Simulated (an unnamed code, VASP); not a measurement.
## Ni: VASP beside the unnamed code

File INCAR:

```
SYSTEM = Ni
PREC = Accurate ; ENCUT = 600
EDIFF = 1E-7 ; ISMEAR = -1
SIGMA = 0.1 ; LREAL = .False.
LASPH = .True. ; NELM = 100
ALGO = Normal ; ISIF = 3
LWAVE = .False. ; LCHARG = .False.
GGA = RP ; IBRION = 2
NSW = 80 ; EDIFFG = -0.01
```

KPOINTS

```
regular mesh
0
Gamma
  11 11 11
  0 0 0
```

File POSCAR:

```
Ni
1.0
    0.0000000000      2.4534603088      2.4534603088
    2.4534603088      0.0000000000      2.4534603088
    2.4534603088      2.4534603088      0.0000000000
Ni
2
Direct
    0.1250000000      0.1250000000      0.1250000000
    0.8750000000      0.8750000000      0.8750000000
```

Input for the unnamed code:

```yaml
crystal:
  lattice:
    - [0.0, 2.4534603088, 2.4534603088]
    - [2.4534603088, 0.0, 2.4534603088]
    - [2.4534603088, 2.4534603088, 0.0]
  atoms:
    - { symbol: Ni, position: [0.125, 0.125, 0.125] }
    - { symbol: Ni, position: [0.875, 0.875, 0.875] }
hamiltonian:
  xc: rpbe
  pseudopotentials:
    kind: paw
    paw:
      Ni: "pseudopotentials/Ni.paw"
basis:
  ecutwfc: 420
  fft_grid_basis: typed
kpoints:
  mp_grid: { grid: [11, 11, 11], shift: [0, 0, 0] }
magnetization:
  spin_polarized: false
scf:
  occupations: { method: fermi_dirac, width: 0.1 }
relax:
  max_steps: 60
  f_tol: 0.01
  cell: {}
```

Alike in both runs: task relaxation of cell and atoms; functional RPBE; k mesh 11 × 11 × 11; occupations fermi-dirac, width 0.1 eV; no spin polarisation.

|  | VASP | unnamed code |
| --- | --- | --- |
| version | VASP 6.6.1 | unnamed code |
| potentials or method | VASP PAW PBE potentials, release 64 (Ni), cutoff 600 eV | plane waves (420 eV) with PAW, scalar-relativistic |
| valence electrons in the cell | 20 | 36 |

VASP gave:

```
relaxed volume (Å³/atom)                                     : 17.21
relaxed cell length with the largest relative difference (Å) : 3.651
```

Estimate the unnamed code's values.

relaxed volume (Å³/atom): 17.18; relaxed cell length with the largest relative difference (Å): 3.649.

VASP's potentials were made for PBE, not for RPBE. VASP's potentials hold 20 valence electrons a cell and the unnamed code's 36, so a difference there can come from the potentials and not from the codes.

Noted on VASP's run: the volume moved by over 15 %.

Cost of the runs:

|  | VASP | unnamed code |
| --- | --- | --- |
| wall time | not given | 11 s |
| run on | 1 core | 2 threads |
| processor | Intel Xeon 6975P-C | Arm Neoverse N1 |
| launch command | `mpirun -np 1 vasp_std > vasp.out` | not recorded |

Each time is that of a single run on a shared host, so it is rough. The unnamed code's time covers its whole relaxation, of 7 steps. The unnamed code was a development build.
